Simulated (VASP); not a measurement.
Set up this calculation in VASP 6.6.1, as the native input.

```
Task                   : single point
Functional             : LDA
Potentials or basis    : VASP PAW LDA potentials, release 64 (La, P)
Cutoff                 : 500 eV
k mesh                 : 14 × 14 × 14
Occupations            : gaussian, width 0.1 eV
Spin                   : no spin polarisation
Dipole correction      : no
Further INCAR settings : ALGO = Normal; EDIFF = 1e-06; NBANDS = 15
```

The structure of LaP lies in POSCAR:

```
LaP
1.0
    0.0000000000      2.7452884453      2.7452884453
    2.7452884453      0.0000000000      2.7452884453
    2.7452884453      2.7452884453      0.0000000000
La P
1 1
Direct
    0.0000000000      0.0000000000      0.0000000000
    0.5000000000      0.5000000000      0.5000000000
```

The input as run:

INCAR

```
ALGO = Normal
EDIFF = 1E-6
ENCUT = 500
GGA = CA
GGA_COMPAT = False
ISIF = 2
ISMEAR = 0
LASPH = True
LCHARG = True
LELF = True
LMAXMIX = 6
LREAL = False
LVHAR = True
LWAVE = False
NBANDS = 15
NELM = 200
PREC = Accurate
SIGMA = 0.1
```

KPOINTS

```
k-points
0
Gamma
  14 14 14
```

Potentials or basis: VASP PAW LDA potentials, release 64 (La, P).

Run with:

```sh
$ cat potpaw_LDA.64/La/POTCAR potpaw_LDA.64/P/POTCAR > POTCAR
$ mpirun -np 1 vasp_std > vasp.out
```

It gave:

```
Pressure               : 30.0 GPa
Band gap on the k mesh : zero (bands 8 and 9 overlap by 0.39 eV)
```

Caveat: the cell stands under pressure; semilocal functionals underestimate gaps, and a narrow one can read as zero; spin-orbit coupling is left out, which moves the levels of the heavy elements.

Run time: 45 s on 1 thread of Intel Xeon 8481C (shared host), peak memory 0.21 GiB.
